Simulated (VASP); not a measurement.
Wanted: the native input for a VASP 6.6.1 run.

* Task: single point
* Functional: LDA
* Potentials or basis: VASP PAW LDA potentials, release 64 (Al, Ga_d, N)
* Cutoff: 600 eV
* k mesh: 8 × 8 × 3
* Occupations: gaussian, width 0.05 eV
* Spin: no spin polarisation
* Dipole correction: no
* Further INCAR settings: ALGO = Normal; EDIFF = 1e-06; NBANDS = 36

The structure of AlGaN2 lies in POSCAR:

```
AlGaN2
1.0
   -3.1189806627      0.0000000000      0.0000000000
   -1.5594903314     -2.7011164878      0.0000000000
   -0.8663835174     -0.9003721626     10.1058717839
Al Ga N
2 2 4
Direct
   -0.0385759138     -0.1157277413      0.3471832238
   -0.0941314693     -0.2823944079      0.8471832238
    0.6559962431      0.6346553961      0.0960338117
    0.6004406876      0.4679887294      0.5960338117
    0.5662325695      0.3653643751      0.9039068746
    0.6217881250      0.5320310418      0.4039068746
   -0.0178751217     -0.0536253650      0.1608760949
   -0.0734306772     -0.2202920316      0.6608760949
```

These files were run (other wordings do the same):

INCAR

```
PREC = Accurate ; ENCUT = 600
EDIFF = 1E-6 ; ISMEAR = 0
SIGMA = 0.05 ; LREAL = F
LASPH = T ; NELM = 120
ALGO = Normal ; ISIF = 2
LWAVE = F ; LCHARG = T
LELF = T ; LVHAR = T
NBANDS = 36 ; GGA_COMPAT = F
```

KPOINTS

```
Automatic mesh
0
Gamma
  8 8 3
```

Potentials or basis: VASP PAW LDA potentials, release 64 (Al, Ga_d, N).

Run with:

```console
$ cat potpaw_LDA.64/Al/POTCAR potpaw_LDA.64/Ga_d/POTCAR potpaw_LDA.64/N/POTCAR > POTCAR
$ mpirun -np 1 vasp_std > vasp.out
```

It gave:

The pressure is -0.7 GPa and the largest force is 1.013 eV/Å. The band gap on the k mesh is 2.44 eV (least direct gap 2.67 eV).

Caveat: the stress differs along the axes, from -3 to 3 GPa; forces of over 1 eV/Å act on the atoms, so gaps and moduli don't describe the material at rest.

Wall time 12 min on 1 thread of Oxide Virtual Turin-like Processor, on a shared host, peak memory 0.38 GiB.
